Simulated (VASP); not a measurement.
A run of VASP 6.6.1 is set up as follows.

The input INCAR:

```
  PREC = Accurate
  ENCUT = 520
  EDIFF = 1E-7
  ISMEAR = 0
  SIGMA = 0.1
  LREAL = False
  LASPH = True
  NELM = 80
  ALGO = Normal
  ISIF = 2
  LWAVE = False
  LCHARG = True
  GGA = PE
  LELF = True
  LVHAR = True
  NBANDS = 51
```

KPOINTS

```
regular mesh
0
Gamma
  6 10 8
```

POSCAR

```
Ge
1.0
    5.4811776719      0.0000000000      0.0000000000
    0.0000000000      4.1321054673      0.0000000000
    0.0000000000      0.0000000000      5.9008974269
Ge
6
Direct
    0.4999757056      0.5000000000      0.2194354217
    0.5000242944      0.5000000000      0.7805645783
    0.9999757056      0.5000000000      0.7805645783
    0.0000242944      0.5000000000      0.2194354217
    0.0000000000      0.0000000000      0.5000000000
    0.5000000000      0.0000000000      0.5000000000
```

Potentials or basis: VASP PAW PBE potentials, release 64 (Ge_d).

The run is started by

```console
$ cat potpaw_PBE.64/Ge_d/POTCAR > POTCAR
$ mpirun -np 1 vasp_std > vasp.out
```

Problem. Predict the band gap on the k mesh.

Solution. Zero (bands 42 and 43 overlap by 2.28 eV).

Problem. Predict the pressure.

Solution. 0.0 GPa.

Timing: the PBE single point behind this (6 atoms in its input) took 25 min (wall time) on one MPI rank of Intel Xeon 8259CL. The host was shared, so the time is rough.
